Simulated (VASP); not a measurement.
# Si4Ge3 (P6/mmm) in VASP: notebook

The runs below take Si4Ge3 through single point, with PBE.

All numbers are computed with VASP 6.6.1; they aren't measurements. Logs are shortened: lines on timing, memory, paths and dates and some standing lists are left out, and cuts for length are marked.

## (1) The cell of the first run

The structure is hexagonal, space group P6/mmm (No. 191). Conventional cell: a = 5.339 Å, b = 5.339 Å, c = 5.104 Å, α = 90.00°, β = 90.00°, γ = 120.00°. Within 3.4 Å of Si (site symmetry mmm) lie 2 Ge at 2.55 Å and 6 Si at 2.67 Å. Si (site symmetry 6/mmm) has 6 Si at 2.67 Å within 3.5 Å. Ge (site symmetry mmm) has 2 Si at 2.55 Å and 4 Ge at 2.67 Å within 3.4 Å.

The cell was generated, and may not be a known phase.

## (2) Single point, PBE

File INCAR:

```
PREC     = Accurate       # precision mode
ENCUT    = 500            # plane-wave cutoff, eV
EDIFF    = 1E-6           # SCF threshold, eV
ISMEAR   = 0              # smearing method
SIGMA    = 0.2            # smearing width, eV
LREAL    = F              # projectors in reciprocal space
LASPH    = T              # aspherical terms in the spheres
NELM     = 120            # most SCF steps
ALGO     = Normal         # electronic algorithm
ISIF     = 2              # what is computed and relaxed
LWAVE    = F              # write WAVECAR
LCHARG   = F              # write CHGCAR
GGA      = PE             # functional
NBANDS   = 38             # bands
GGA_COMPAT= F
```

File KPOINTS:

```
regular mesh
0
Gamma
  3 3 4
```

File POSCAR:

```
Si4Ge3
1.0
    5.3389636480      0.0000000026      0.0000000000
   -2.6694818263      4.6236781478      0.0000000000
    0.0000000000      0.0000000000      5.1042227812
Si Ge
4 3
Direct
    0.5000000000      0.0000000000      0.5000000000
    0.0000000000      0.5000000000      0.5000000000
    0.5000000000      0.5000000000      0.5000000000
    0.0000000000      0.0000000000      0.5000000000
    0.5000000000      0.0000000000      0.0000000000
    0.0000000000      0.5000000000      0.0000000000
    0.5000000000      0.5000000000      0.0000000000
```

Potentials or basis: VASP PAW PBE potentials, release 64 (Si, Ge_d).

Run with:

```console
> cat potpaw_PBE.64/Si/POTCAR potpaw_PBE.64/Ge_d/POTCAR > POTCAR
> mpirun -np 1 vasp_std > vasp.out
```

OUTCAR:

```text
PREC = Accurate
   ENCUT = 500
   EDIFF = 1E-6
   ISMEAR = 0
   LREAL = F
   LASPH = T
   NELM = 120
   ISIF = 2
   GGA = PE

 ion  position               nearest neighbor table
   1  0.500  0.000  0.500-   5 2.55   5 2.55   4 2.67   4 2.67   2 2.67   2 2.67   3 2.67   3 2.67

   2  0.000  0.500  0.500-   6 2.55   6 2.55   3 2.67   3 2.67   1 2.67   1 2.67   4 2.67   4 2.67

   3  0.500  0.500  0.500-   7 2.55   7 2.55   2 2.67   2 2.67   4 2.67   4 2.67   1 2.67   1 2.67

   4  0.000  0.000  0.500-   1 2.67   1 2.67   3 2.67   3 2.67   2 2.67   2 2.67
   5  0.500  0.000  0.000-   1 2.55   1 2.55   6 2.67   6 2.67   7 2.67   7 2.67
   6  0.000  0.500  0.000-   2 2.55   2 2.55   7 2.67   7 2.67   5 2.67   5 2.67
   7  0.500  0.500  0.000-   3 2.55   3 2.55   6 2.67   6 2.67   5 2.67   5 2.67

  LATTYP: Found a hexagonal cell.
 ALAT       =     5.3389636480
 C/A-ratio  =     0.9560325033

  Lattice vectors:

 A1 = (   5.3389636480,   0.0000000026,   0.0000000000)
 A2 = (  -2.6694818263,   4.6236781478,   0.0000000000)
 A3 = (   0.0000000000,   0.0000000000,   5.1042227812)

Analysis of symmetry for initial positions (statically):
=====================================================================
 Subroutine PRICEL returns:
 Original cell was already a primitive cell.

 Routine SETGRP: Setting up the symmetry group for a
 hexagonal supercell.

 Subroutine GETGRP returns: Found 24 space group operations
 (whereof 24 operations were pure point group operations)
 out of a pool of 24 trial point group operations.

The static configuration has the point symmetry D_6h.

Analysis of symmetry for dynamics (positions and initial velocities):
=====================================================================
 Subroutine PRICEL returns:
 Original cell was already a primitive cell.

 Routine SETGRP: Setting up the symmetry group for a
 hexagonal supercell.

 Subroutine GETGRP returns: Found 24 space group operations
 (whereof 24 operations were pure point group operations)
 out of a pool of 24 trial point group operations.

The dynamic configuration has the point symmetry D_6h.

 Subroutine INISYM returns: Found 24 space group operations
 (whereof 24 operations are pure point group operations),
 and found     1 'primitive' translations

----------------------------------------------------------------------------------------

                                     Primitive cell

  volume of cell :     126.0011

  direct lattice vectors                    reciprocal lattice vectors
     5.338963648  0.000000003  0.000000000     0.187302268  0.108139015  0.000000000
    -2.669481826  4.623678148  0.000000000    -0.000000000  0.216278030  0.000000000
     0.000000000  0.000000000  5.104222781     0.000000000  0.000000000  0.195916213

  length of vectors
     5.338963648  5.338963648  5.104222781     0.216278030  0.216278030  0.195916213

  position of ions in fractional coordinates (direct lattice)
     0.500000000  0.000000000  0.500000000
     0.000000000  0.500000000  0.500000000
     0.500000000  0.500000000  0.500000000
     0.000000000  0.000000000  0.500000000
     0.500000000  0.000000000  0.000000000
     0.000000000  0.500000000  0.000000000
     0.500000000  0.500000000  0.000000000

  ion indices of the primitive-cell ions
   primitive index   ion index
                 1           1
                 2           2
                 3           3
                 4           4
                 5           5
                 6           6
                 7           7

----------------------------------------------------------------------------------------

 KPOINTS: regular mesh

Automatic generation of k-mesh.
 Grid dimensions read from file:
 generate k-points for:    3    3    4

 Generating k-lattice:

  Cartesian coordinates                     Fractional coordinates (reciprocal lattice)
     0.062434089  0.036046338  0.000000000     0.333333333  0.000000000  0.000000000
    -0.000000000  0.072092677  0.000000000     0.000000000  0.333333333  0.000000000
     0.000000000  0.000000000  0.048979053     0.000000000  0.000000000  0.250000000

  Length of vectors
     0.072092677  0.072092677  0.048979053

  Shift w.r.t. Gamma in fractional coordinates (k-lattice)
     0.000000000  0.000000000  0.000000000

 Subroutine IBZKPT returns following result:
 ===========================================

 Found      9 irreducible k-points:

 Following reciprocal coordinates:
            Coordinates               Weight
  0.000000  0.000000  0.000000      1.000000
  0.333333  0.000000  0.000000      6.000000
  0.333333  0.333333  0.000000      2.000000
  0.000000  0.000000  0.250000      2.000000
  0.333333  0.000000  0.250000     12.000000
  0.333333  0.333333  0.250000      4.000000
  0.000000  0.000000  0.500000      1.000000
  0.333333  0.000000  0.500000      6.000000
  0.333333  0.333333  0.500000      2.000000
   k-points           NKPTS =      9   k-points in BZ     NKDIM =      9   number of bands    NBANDS=     38
   number of dos      NEDOS =    301   number of ions     NIONS =      7
   total plane-waves  NPLWV =  64000
   dimension x,y,z NGX =    40 NGY =   40 NGZ =   40
   dimension x,y,z NGXF=    80 NGYF=   80 NGZF=   80
   ions per type =               4   3
   NGX,Y,Z   is equivalent  to a cutoff of  12.46, 12.46, 13.03 a.u.
   NGXF,Y,Z  is equivalent  to a cutoff of  24.91, 24.91, 26.06 a.u.
 SYSTEM =  unknown system
   PREC   = accura    normal or accurate (medium, high low for compatibility)
   ISTART =      0    job   : 0-new  1-cont  2-samecut
   ICHARG =      2    charge: 1-file 2-atom 10-const
   ISPIN  =      1    spin polarized calculation?
   LNONCOLLINEAR =      F non collinear calculations
   LSORBIT =      F    spin-orbit coupling
   LASPH  =      T    aspherical Exc in radial PAW
   ENCUT  =  500.0 eV  36.75 Ry    6.06 a.u.   9.73  9.73  9.31*2*pi/ulx,y,z
   NELM   =    120;   NELMIN=  2; NELMDL= -5     # of ELM steps
   EDIFF  = 0.1E-05   stopping-criterion for ELM
   LREAL  =      F    real-space projection
   EDIFFG = 0.1E-04   stopping-criterion for IOM
   NSW    =      0    number of steps for IOM
   IBRION =     -1    ionic relax: 0-MD 1-quasi-New 2-CG
   NFREE  =      0    steps in history (QN), initial steepest desc. (CG)
   ISIF   =      2    stress and relaxation
   ISYM   =      2    0-nonsym 1-usesym 2-fastsym
   POTIM  = 0.5000    time-step for ionic-motion
   TEBEG  =    0.0;   TEEND  =   0.0 temperature during run
   PSTRESS=    0.0 pullay stress
   NELECT =      58.0000    total number of electrons
   NUPDOWN=      -1.0000    fix difference up-down
   EMIN   =  10.00;   EMAX   =-10.00  energy-range for DOS
   EFERMI =   0.00;   METHOD = LEGACY
   ISMEAR =     0;   SIGMA  =   0.20  broadening in eV -4-tet -1-fermi 0-gaus
   EFERMI_NEDOS =   21; number of points for ismear=-14 and -15
   IALGO  =     38    algorithm
   IMIX   =      4    mixing-type and parameters
     AMIX     =   0.40;   BMIX     =  1.00
     AMIX_MAG =   1.60;   BMIX_MAG =  1.00
  volume/ion in A,a.u.               =      18.00       121.47
  Fermi-wavevector in a.u.,A,eV,Ry     =   1.264036  2.388682 21.739211  1.597787
  Thomas-Fermi vector in A             =   2.397362
   LORBIT       =      0    0 simple, 1 ext, 2 COOP (PROOUT), +10 PAW based schemes
   GGA     = PE    functional components
   LHFCALC =     F    Hartree Fock is set to
   AEXX    =    0.0000 exact exchange contribution
   IVDW    =     0    specifies the selected vdW correction
   LEPSILON=     F    determine dielectric tensor
   LRPA    =     F    only Hartree local field effects (RPA)
 non-spin polarized calculation
 Gauss-broadening in eV      SIGMA  =   0.20
  energy-cutoff  :      500.00
  volume of cell :      126.00
 maximum number of plane-waves:      3211
 NGX is ok and might be reduce to    40

 number of electron      58.0000040 magnetization

 Free energy of the ion-electron system (eV)
  ---------------------------------------------------
  ext. energy  EPLUGINS =         0.00000000
  ---------------------------------------------------
  free energy    TOTEN  =       -32.05492529 eV

  energy without entropy =      -31.98650241  energy(sigma->0) =      -32.02071385

 E-fermi :   7.2943     XC(G=0): -10.6726

 val. band max:        6.9566226988   @ k =   0.3333   0.0000   0.2500
 cond. band min:       7.3053189671   @ k =   0.3333   0.0000   0.5000
 fundamental gap:      0.3486962682
 Fermi energy:         7.2943375104

 k-point     1 :       0.0000    0.0000    0.0000
  band No.  band energies     occupation
      1     -17.3831      2.00000
      2     -17.3433      2.00000
      3     -17.3433      2.00000
      4     -17.2768      2.00000
      5     -17.2483      2.00000
      6     -17.2260      2.00000
[... 30 lines left out ...]
     37      12.5627      0.00000
     38      13.0181      0.00000

 k-point     2 :       0.3333    0.0000    0.0000
  band No.  band energies     occupation
      1     -17.3535      2.00000
      2     -17.3109      2.00000
      3     -17.2819      2.00000
      4     -17.2569      2.00000
      5     -17.2359      2.00000
      6     -17.2206      2.00000
[... 30 lines left out ...]
     37      12.0060      0.00000
     38      12.7944      0.00000

 k-point     3 :       0.3333    0.3333    0.0000
  band No.  band energies     occupation
      1     -17.3050      2.00000
      2     -17.2858      2.00000
      3     -17.2858      2.00000
      4     -17.2295      2.00000
      5     -17.2295      2.00000
      6     -17.2237      2.00000
[... 30 lines left out ...]
     37      10.4346      0.00000
     38      12.3376      0.00000

 k-point     4 :       0.0000    0.0000    0.2500
  band No.  band energies     occupation
      1     -17.3828      2.00000
      2     -17.3432      2.00000
      3     -17.3432      2.00000
      4     -17.2770      2.00000
      5     -17.2475      2.00000
      6     -17.2261      2.00000
[... 30 lines left out ...]
     37      12.8211      0.00000
     38      13.0046      0.00000

 k-point     5 :       0.3333    0.0000    0.2500
  band No.  band energies     occupation
      1     -17.3533      2.00000
      2     -17.3107      2.00000
      3     -17.2818      2.00000
      4     -17.2571      2.00000
      5     -17.2352      2.00000
      6     -17.2207      2.00000
[... 30 lines left out ...]
     37      12.2311      0.00000
     38      12.5931      0.00000

 k-point     6 :       0.3333    0.3333    0.2500
  band No.  band energies     occupation
      1     -17.3050      2.00000
      2     -17.2854      2.00000
      3     -17.2854      2.00000
      4     -17.2296      2.00000
      5     -17.2296      2.00000
      6     -17.2234      2.00000
[... 30 lines left out ...]
     37      11.2901      0.00000
     38      12.4929      0.00000

 k-point     7 :       0.0000    0.0000    0.5000
  band No.  band energies     occupation
      1     -17.3825      2.00000
      2     -17.3432      2.00000
      3     -17.3432      2.00000
      4     -17.2771      2.00000
      5     -17.2467      2.00000
      6     -17.2262      2.00000
[... 30 lines left out ...]
     37      13.2639      0.00000
     38      13.2658      0.00000

 k-point     8 :       0.3333    0.0000    0.5000
  band No.  band energies     occupation
      1     -17.3531      2.00000
      2     -17.3106      2.00000
      3     -17.2817      2.00000
      4     -17.2572      2.00000
      5     -17.2345      2.00000
      6     -17.2209      2.00000
[... 30 lines left out ...]
     37      11.4844      0.00000
     38      11.7579      0.00000

 k-point     9 :       0.3333    0.3333    0.5000
  band No.  band energies     occupation
      1     -17.3050      2.00000
      2     -17.2851      2.00000
      3     -17.2851      2.00000
      4     -17.2297      2.00000
      5     -17.2297      2.00000
      6     -17.2230      2.00000
[... 30 lines left out ...]
     37      11.1090      0.00000
     38      11.1095      0.00000

------------------------ aborting loop because EDIFF is reached ----------------------------------------

  FORCE on cell =-STRESS in cart. coord.  units (eV):
  Direction    XX          YY          ZZ          XY          YZ          ZX
  --------------------------------------------------------------------------------------
  -------------------------------------------------------------------------------------
  Total       -0.0076775     -0.0076775      0.3381305      0.0000000     -0.0000000      0.0000000
  in kB       -0.0976236     -0.0976236      4.2995275      0.0000000     -0.0000000      0.0000000
  external PRESSURE =       1.3680934 kB  Pullay stress =       0.0000000 kB

 VOLUME and BASIS-vectors are now :
 -----------------------------------------------------------------------------
  energy-cutoff  :      500.00
  volume of cell :      126.00
      direct lattice vectors                 reciprocal lattice vectors
     5.338963648  0.000000003  0.000000000     0.187302268  0.108139015  0.000000000
    -2.669481826  4.623678148  0.000000000    -0.000000000  0.216278030  0.000000000
     0.000000000  0.000000000  5.104222781     0.000000000  0.000000000  0.195916213

 POSITION                                       TOTAL-FORCE (eV/Angst)
 -----------------------------------------------------------------------------------
      2.66948      0.00000      2.55211         0.000000      0.000000      0.000000
     -1.33474      2.31184      2.55211         0.000000      0.000000      0.000000
      1.33474      2.31184      2.55211         0.000000      0.000000      0.000000
      0.00000      0.00000      2.55211         0.000000      0.000000      0.000000
      2.66948      0.00000      0.00000         0.000000      0.000000      0.000000
     -1.33474      2.31184      0.00000         0.000000      0.000000      0.000000
      1.33474      2.31184      0.00000        -0.000000      0.000000      0.000000
 -----------------------------------------------------------------------------------
    total drift:                               -0.000000      0.000000     -0.000000

  FREE ENERGIE OF THE ION-ELECTRON SYSTEM (eV)
  ---------------------------------------------------
  free  energy   TOTEN  =       -32.0549252913 eV

  energy  without entropy=      -31.9865024110  energy(sigma->0) =      -32.02071385
```

Wall time 56 s (1 thread of Intel Xeon 8481C, shared host); peak memory 0.24 GiB.

Results:

| Item | Value |
| --- | --- |
| Free energy | -32.0549 eV |
| Pressure | 0.1 GPa |
| Band gap on the k mesh | zero (bands 29 and 30 overlap by 1.24 eV) |

Stress tensor (GPa, compression positive):
```
-0.01  0.00  0.00
 0.00 -0.01  0.00
 0.00  0.00  0.43
```

Caveat: the k points lie up to 0.45 Å⁻¹ apart, too coarse for converged energies and pressures of a metal.

## (3) Single point, PBE

This run uses another cell than the first one, of 17.79 Å³/atom.

File INCAR:

```
SYSTEM = Si4Ge3
PREC = Accurate ; ENCUT = 500
EDIFF = 1E-6 ; ISMEAR = 0
SIGMA = 0.2 ; LREAL = .False.
LASPH = .True. ; NELM = 120
ALGO = Normal ; ISIF = 2
LWAVE = .False. ; LCHARG = .True.
GGA = PE ; LELF = .True.
LVHAR = .True. ; NBANDS = 38
GGA_COMPAT = .False.
```

File KPOINTS:

```
regular mesh
0
Gamma
  4 4 3
  0 0 0
```

File POSCAR:

```
Si4Ge3
1.0
    5.2855488395      0.0000000000      0.0000000000
   -2.6427744197      4.5774195679      0.0000000000
    0.0000000000      0.0000000000      5.1468507049
Si Ge
4 3
Direct
    0.0000000000      0.0000000000      0.2624673672
    0.0000000000      0.0000000000      0.7375326328
    0.3333333333      0.6666666667      0.5000000000
    0.6666666667      0.3333333333      0.5000000000
    0.0000000000      0.5000000000      0.0000000000
    0.5000000000      0.0000000000      0.0000000000
    0.5000000000      0.5000000000      0.0000000000
```

Potentials or basis: VASP PAW PBE potentials, release 64 (Si, Ge_d).

Run with:

```console
> cat potpaw_PBE.64/Si/POTCAR potpaw_PBE.64/Ge_d/POTCAR > POTCAR
> mpirun -np 1 vasp_std > vasp.out
```

Wall time 43 s (1 thread of Intel Xeon 8481C, shared host); peak memory 0.24 GiB.

Results (log left out):

```
Free energy            : -30.3627 eV
Pressure               : 0.4 GPa
Largest force          : 0.029 eV/Å
Band gap on the k mesh : zero (bands 29 and 30 overlap by 2.34 eV)
```

Forces in eV/Å, atoms in the order of the input:
```
Si   0.000  0.000  0.029
Si   0.000  0.000 -0.029
Si   0.000  0.000  0.000
Si   0.000  0.000  0.000
Ge   0.000  0.000  0.000
Ge   0.000  0.000  0.000
Ge   0.000  0.000  0.000
```

Stress tensor (GPa, compression positive):
```
0.34 0.00 0.00
0.00 0.34 0.00
0.00 0.00 0.43
```

Levels at points of the mesh, in eV from the Fermi level:
```
           k point  band 25  band 26  band 27  band 28  band 29  band 30  band 31  band 32  band 33  band 34
(0.00, 0.00, 0.00)    -2.52    -2.33    -1.53    -0.66    -0.66     0.01     0.35     0.35     0.39     0.39
(0.50, 0.00, 0.00)    -2.04    -1.99    -1.68    -1.09    -0.84    -0.82    -0.15     2.03     2.36     2.79
```

Caveat: the k points lie up to 0.41 Å⁻¹ apart, too coarse for converged energies and pressures of a metal.

The gap in the log of VASP goes by the Fermi energy; the results here count the filled bands.